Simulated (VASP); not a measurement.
# Ti16Si32H (a cell with a defect) in VASP: further runs, part 2 of 2

VASP 6.6.1. Earlier steps stand in the parts before.

### Step 3. Single point, PBE

The input, INCAR:

```
PREC = Accurate
ENCUT = 520
EDIFF = 1E-7
ISMEAR = 1
SIGMA = 0.1
LREAL = Auto
LASPH = True
NELM = 60
ALGO = Normal
ISIF = 2
LWAVE = False
LCHARG = False
GGA = PE
NBANDS = 190
```

The input, KPOINTS:

```
regular mesh
0
Gamma
  1 1 1
```

The input, POSCAR:

```
Ti16Si32H
1.0
    4.8081252100      8.2721766700      0.0000000000
    4.8081252100     -8.2721766700      0.0000000000
   -4.8081252100      0.0000000000     -8.5559772500
Ti Si H
16 32 1
Direct
    0.2495550355      0.2507865131     -0.0007048873
    0.3757412746      0.1240402915      0.2503993334
    0.2503066941      0.2512259201      0.5000185105
    0.3764466876      0.1260794526      0.7510764478
    0.2486132056      0.7490855922     -0.0019631890
    0.3768432838      0.6268617593      0.2514729688
    0.2464160207      0.7469574338      0.4967728263
    0.3768842122      0.6279505376      0.7516587307
    0.7478304151      0.2487834092     -0.0034942823
    0.8750326734      0.1258834171      0.2502551067
    0.7483759396      0.2475838065      0.4981087345
    0.8787788887      0.1292429144      0.7530814788
    0.7487203423      0.7503615065     -0.0014048658
    0.8764668741      0.6253042016      0.2492157164
    0.7505769770      0.7496075828      0.4991981483
    0.8773007175      0.6265133997      0.7505284098
    0.4119760888      0.0867552785     -0.0003897860
    0.0888350781      0.4165861777      0.0001503043
    0.0347918125      0.4568021418      0.2476348333
    0.2121773458      0.2888056657      0.2500714924
    0.4144410053      0.0912929263      0.5020056593
    0.0871994859      0.4146789521      0.5003406244
    0.0378088999      0.4610719829      0.7494592158
    0.2145453002      0.2915131922      0.7513763551
    0.4133899100      0.5866149337     -0.0002301315
    0.0865093174      0.9139990185     -0.0009707833
    0.0376806960      0.9635671108      0.2510283673
    0.1950944174      0.7926181644      0.2423540806
    0.4130549070      0.5831766363      0.5003399232
    0.0854932063      0.9140463518      0.4998576872
    0.0383767208      0.9628807909      0.7507093360
    0.2152944796      0.7922264276      0.7522130800
    0.9120623932      0.0857276481     -0.0005452329
    0.5854523906      0.4139038301     -0.0007916103
    0.5389984556      0.4613099553      0.2504148781
    0.7110231577      0.2893377732      0.2495019491
    0.9192982416      0.0884583944      0.5008220423
    0.5869430721      0.4140859080      0.4995697014
    0.5375530783      0.4626640830      0.7507251144
    0.7133387451      0.2891731186      0.7489571107
    0.9058834503      0.5811605742     -0.0053366201
    0.5881344445      0.9145717424     -0.0016127906
    0.5393858079      0.9627428202      0.2472438785
    0.7129986558      0.7891185243      0.2503024421
    0.9118087755      0.5848586742      0.4976707950
    0.6040042637      0.9204931523      0.5005247063
    0.5384566614      0.9605965817      0.7471955351
    0.7135995795      0.7900806588      0.7505053850
    0.3594928955      0.7925413111      0.3748462515
```

Potentials or basis: VASP PAW PBE potentials, release 64 (Ti_sv, Si, H).

Launch:

```sh
cat potpaw_PBE.64/Ti_sv/POTCAR potpaw_PBE.64/Si/POTCAR potpaw_PBE.64/H/POTCAR > POTCAR
mpirun -np 1 vasp_gam > vasp.out
```

OUTCAR:

```text
PREC = Accurate
   ENCUT = 520
   EDIFF = 1E-7
   ISMEAR = 1
   LREAL = Auto
   LASPH = True
   NELM = 60
   ISIF = 2
   GGA = PE

 ion  position               nearest neighbor table
   1  0.250  0.251  0.999-  31 2.53  24 2.53  20 2.54  35 2.54  17 2.70  18 2.70  25 2.79  34 2.79
                            26 2.80  33 2.81
   2  0.376  0.124  0.250-  21 2.53  17 2.53  38 2.54  26 2.54  43 2.69  20 2.72  28 2.73  36 2.79
                            35 2.80  27 2.81
   3  0.250  0.251  0.500-  27 2.53  20 2.53  39 2.53  24 2.54  21 2.68  22 2.70  37 2.76  29 2.76
                            38 2.80  30 2.80
   4  0.376  0.126  0.751-  34 2.52  21 2.52  17 2.53  30 2.55  24 2.71  47 2.71  32 2.78  39 2.80
                            31 2.81  40 2.81
   5  0.249  0.749  0.998-  32 2.52  23 2.53  43 2.54  28 2.55  26 2.71  25 2.71  18 2.77  17 2.80
                            42 2.82  41 2.84
   6  0.377  0.627  0.251-  49 1.85  18 2.54  25 2.54  29 2.55  46 2.56  35 2.71  44 2.80  20 2.80
                            43 2.81  19 2.83  28 2.88
   7  0.246  0.747  0.497-  49 1.79  19 2.54  47 2.55  32 2.55  28 2.61  30 2.71  29 2.73  22 2.78
                            45 2.79  21 2.84  46 2.96
   8  0.377  0.628  0.752-  42 2.51  25 2.53  29 2.54  22 2.55  32 2.70  39 2.70  47 2.78  24 2.80
                            48 2.80  23 2.81
   9  0.748  0.249  0.997-  40 2.52  47 2.53  19 2.53  36 2.56  33 2.71  34 2.71  41 2.77  42 2.79
[... 23 lines left out ...]
  21  0.414  0.091  0.502-   4 2.52   2 2.53  40 2.57  28 2.63   3 2.68  38 2.70  30 2.73  11 2.79
                             7 2.84  46 2.98
  22  0.087  0.415  0.500-  10 2.54   8 2.55  23 2.58  19 2.58   3 2.70  29 2.71  37 2.71   7 2.78
                            11 2.81  45 2.86
  23  0.038  0.461  0.749-   5 2.53  11 2.55  18 2.57  22 2.58  16 2.70  40 2.70  32 2.74  12 2.77
                             8 2.81  24 2.86
  24  0.215  0.292  0.751-   1 2.53   3 2.54  25 2.56  37 2.57  39 2.69   4 2.71  31 2.73   8 2.80
                            12 2.80  23 2.86
  25  0.413  0.587  1.000-   8 2.53   6 2.54  24 2.56  44 2.59  18 2.70   5 2.71  42 2.74   1 2.79
                            13 2.79  34 2.85
  26  0.087  0.914  0.999-  16 2.52   2 2.54  31 2.57  27 2.60   5 2.71  17 2.71  41 2.75   1 2.80
                            13 2.81  33 2.86  28 3.08
  27  0.038  0.964  0.251-   3 2.53  13 2.55  30 2.58  26 2.60  10 2.69  44 2.70  20 2.71  28 2.72
                            14 2.81   2 2.81
  28  0.195  0.793  0.242-  49 1.78  41 2.53   5 2.55   7 2.61  21 2.63  14 2.68  27 2.72   2 2.73
                            19 2.81  43 2.84   6 2.88  26 3.08  30 3.15
  29  0.413  0.583  0.500-   8 2.54   6 2.55  20 2.56  48 2.59  22 2.71   7 2.73   3 2.76  15 2.81
                            46 2.81  38 2.84
  30  0.085  0.914  0.500-  14 2.54   4 2.55  27 2.58  31 2.58   7 2.71  21 2.73  45 2.73  15 2.78
                             3 2.80  37 2.82  28 3.15
  31  0.038  0.963  0.751-   1 2.53  15 2.54  26 2.57  30 2.58  12 2.70  48 2.70  24 2.73  16 2.80
                             4 2.81  32 2.88
  32  0.215  0.792  0.752-   5 2.52  17 2.55   7 2.55  45 2.63   8 2.70  47 2.71  23 2.74   4 2.78
                            16 2.80  31 2.88
  33  0.912  0.086  0.999-  12 2.52  10 2.54  48 2.56  20 2.59  42 2.69   9 2.71  18 2.75  13 2.78
                             1 2.81  26 2.86
  34  0.585  0.414  0.999-   4 2.52  14 2.55  39 2.57  35 2.58  41 2.68   9 2.71  17 2.72   1 2.79
                            13 2.80  25 2.85
  35  0.539  0.461  0.250-  15 2.53   1 2.54  38 2.57  34 2.58   6 2.71  20 2.72  44 2.73   2 2.80
                            14 2.81  36 2.85
  36  0.711  0.289  0.250-  11 2.54   9 2.56  45 2.56  17 2.58  19 2.70  43 2.71  10 2.71   2 2.79
                            14 2.79  35 2.85
  37  0.919  0.088  0.501-  10 2.53  12 2.56  24 2.57  44 2.59  46 2.62  22 2.71  11 2.73   3 2.76
                            15 2.81  30 2.82
  38  0.587  0.414  0.500-   2 2.54  16 2.55  35 2.57  39 2.60  21 2.70  45 2.71  11 2.71  15 2.79
                             3 2.80  29 2.84
  39  0.538  0.463  0.751-  13 2.52   3 2.53  34 2.57  38 2.60  24 2.69   8 2.70  48 2.73   4 2.80
[... 220 lines left out ...]
   ISTART =      0    job   : 0-new  1-cont  2-samecut
   ICHARG =      2    charge: 1-file 2-atom 10-const
   ISPIN  =      1    spin polarized calculation?
   LNONCOLLINEAR =      F non collinear calculations
   LSORBIT =      F    spin-orbit coupling
   LASPH  =      T    aspherical Exc in radial PAW
   ENCUT  =  520.0 eV  38.22 Ry    6.18 a.u.  17.79 17.79 18.25*2*pi/ulx,y,z
   NELM   =     60;   NELMIN=  2; NELMDL= -5     # of ELM steps
   EDIFF  = 0.1E-06   stopping-criterion for ELM
   LREAL  =      T    real-space projection
   EDIFFG = 0.1E-05   stopping-criterion for IOM
   NSW    =      0    number of steps for IOM
   IBRION =     -1    ionic relax: 0-MD 1-quasi-New 2-CG
   NFREE  =      0    steps in history (QN), initial steepest desc. (CG)
   ISIF   =      2    stress and relaxation
   ISYM   =      2    0-nonsym 1-usesym 2-fastsym
   POTIM  = 0.5000    time-step for ionic-motion
   TEBEG  =    0.0;   TEEND  =   0.0 temperature during run
   PSTRESS=    0.0 pullay stress
   NELECT =     321.0000    total number of electrons
   NUPDOWN=      -1.0000    fix difference up-down
   EMIN   =  10.00;   EMAX   =-10.00  energy-range for DOS
   EFERMI =   0.00;   METHOD = LEGACY
   ISMEAR =     1;   SIGMA  =   0.10  broadening in eV -4-tet -1-fermi 0-gaus
   EFERMI_NEDOS =   21; number of points for ismear=-14 and -15
   IALGO  =     38    algorithm
   IMIX   =      4    mixing-type and parameters
     AMIX     =   0.40;   BMIX     =  1.00
     AMIX_MAG =   1.60;   BMIX_MAG =  1.00
  volume/ion in A,a.u.               =      13.89        93.73
  Fermi-wavevector in a.u.,A,eV,Ry     =   1.274319  2.408113 22.094345  1.623889
  Thomas-Fermi vector in A             =   2.407093
   LORBIT       =      0    0 simple, 1 ext, 2 COOP (PROOUT), +10 PAW based schemes
   GGA     = PE    functional components
   LHFCALC =     F    Hartree Fock is set to
   AEXX    =    0.0000 exact exchange contribution
   IVDW    =     0    specifies the selected vdW correction
   LEPSILON=     F    determine dielectric tensor
   LRPA    =     F    only Hartree local field effects (RPA)
 non-spin polarized calculation
 Methfessel and Paxton  Order N= 1 SIGMA  =   0.10
  energy-cutoff  :      520.00
  volume of cell :      680.61
 maximum number of plane-waves:      9169
 NGX is ok and might be reduce to    70

 number of electron     321.0000008 magnetization

 Free energy of the ion-electron system (eV)
  ---------------------------------------------------
  ext. energy  EPLUGINS =         0.00000000
  ---------------------------------------------------
  free energy    TOTEN  =      -329.01172518 eV

  energy without entropy =     -328.99676489  energy(sigma->0) =     -329.00673842

 E-fermi :  10.4572     XC(G=0): -11.6836

 val. band max:       10.4495888183   @ k =   0.0000   0.0000   0.0000
 cond. band min:      11.0171995509   @ k =   0.0000   0.0000   0.0000
 fundamental gap:      0.5676107327
 Fermi energy:        10.4572295638

 k-point     1 :       0.0000    0.0000    0.0000
  band No.  band energies     occupation
      1     -45.9990      2.00000
      2     -45.9889      2.00000
      3     -45.9378      2.00000
      4     -45.9373      2.00000
      5     -45.9301      2.00000
      6     -45.9269      2.00000
[... 164 lines left out ...]
    171      11.4121     -0.00000
    172      11.4230     -0.00000
 [bands above 172 left out]

------------------------ aborting loop because EDIFF is reached ----------------------------------------

  FORCE on cell =-STRESS in cart. coord.  units (eV):
  Direction    XX          YY          ZZ          XY          YZ          ZX
  --------------------------------------------------------------------------------------
  -------------------------------------------------------------------------------------
  Total        1.1625235     -5.8912787     -4.8223941      2.0665923     -0.4701532     -1.0633252
  in kB        2.7366366    -13.8683555    -11.3521492      4.8648585     -1.1067634     -2.5031190
  external PRESSURE =      -7.4946227 kB  Pullay stress =       0.0000000 kB

 VOLUME and BASIS-vectors are now :
 -----------------------------------------------------------------------------
  energy-cutoff  :      520.00
  volume of cell :      680.61
      direct lattice vectors                 reciprocal lattice vectors
     4.808125210  8.272176670  0.000000000     0.103990636  0.060443583 -0.058438678
     4.808125210 -8.272176670  0.000000000     0.103990636 -0.060443583 -0.058438678
    -4.808125210  0.000000000 -8.555977250     0.000000000  0.000000000 -0.116877356

 POSITION                                       TOTAL-FORCE (eV/Angst)
 -----------------------------------------------------------------------------------
     -2.39903     -0.01019     -8.54995        -0.003263     -0.003330      0.003822
      1.19906      2.08212     -2.14241        -0.014089      0.014852      0.000103
      0.00728     -0.00760     -4.27815         0.007607     -0.008705     -0.000657
     -1.19506      2.07108     -6.42619         0.011866     -0.002084      0.001330
     -0.00163     -4.14000     -8.53918         0.006620      0.004888      0.002239
      3.61683     -2.06820     -2.15160         0.011096     -0.001568      0.007776
[... 41 lines left out ...]
      3.62136     -0.63266     -6.42131        -0.002190     -0.004067     -0.002047
      3.73682     -3.58225     -3.20718         0.007937     -0.008001      0.008035
 -----------------------------------------------------------------------------------
    total drift:                                0.042300     -0.009387      0.021464

  FREE ENERGIE OF THE ION-ELECTRON SYSTEM (eV)
  ---------------------------------------------------
  free  energy   TOTEN  =      -329.0117251796 eV

  energy  without entropy=     -328.9967648907  energy(sigma->0) =     -329.00673842
```

It took 3.5 min on 1 thread of AMD EPYC 9R45 (Zen 5), shared host; peak memory 0.76 GiB.

What came out:

* Free energy: -329.0117 eV
* Pressure: -0.7 GPa
* Largest force: 0.023 eV/Å
* Band gap on the k mesh: zero (an odd number of electrons rules out a gap without spin polarisation)

Forces on the atoms (eV/Å):
```
Ti  -0.003 -0.003  0.004
Ti  -0.014  0.015  0.000
Ti   0.008 -0.009 -0.001
Ti   0.012 -0.002  0.001
Ti   0.007  0.005  0.002
Ti   0.011 -0.002  0.008
Ti  -0.018  0.000  0.004
Ti   0.000 -0.009 -0.001
Ti  -0.003 -0.012  0.000
Ti   0.010 -0.014 -0.009
Ti  -0.004  0.005  0.000
Ti   0.007  0.002 -0.003
Ti  -0.002 -0.004  0.003
Ti   0.002  0.002  0.001
Ti   0.004  0.018  0.008
Ti   0.000  0.002 -0.003
Si  -0.002  0.005 -0.002
Si   0.001 -0.004 -0.002
Si  -0.006 -0.006  0.005
Si   0.001  0.004  0.001
Si   0.004  0.002 -0.008
Si   0.000  0.006 -0.001
Si  -0.003  0.001  0.000
Si  -0.002 -0.001 -0.001
Si  -0.001 -0.004 -0.001
Si   0.000  0.000  0.001
Si  -0.004 -0.001  0.002
Si   0.002  0.014 -0.018
Si   0.008 -0.008  0.002
Si  -0.001 -0.004 -0.001
Si   0.002  0.000  0.001
Si  -0.001  0.003  0.002
Si  -0.001 -0.002 -0.002
Si  -0.002  0.002  0.001
Si  -0.003  0.001 -0.001
Si   0.003  0.001  0.001
Si  -0.003  0.001 -0.004
Si   0.002  0.002 -0.003
Si   0.000  0.000 -0.002
Si  -0.001  0.003  0.001
Si  -0.003  0.004  0.003
Si  -0.001 -0.004 -0.002
Si   0.000  0.001  0.003
Si   0.001  0.005  0.000
Si  -0.001 -0.001 -0.001
Si  -0.016 -0.008 -0.001
Si   0.003  0.006  0.004
Si  -0.002 -0.004 -0.002
H    0.008 -0.008  0.008
```

Stress tensor (GPa, compression positive):
```
 0.27  0.49 -0.25
 0.49 -1.39 -0.11
-0.25 -0.11 -1.14
```

Caveat: the k points lie up to 0.84 Å⁻¹ apart, too coarse for converged energies and pressures of a metal; an odd number of electrons without spin polarisation forces a metal; a magnetic or distorted state may lie lower.

The gap in the log of VASP goes by the Fermi energy; the results here count the filled bands.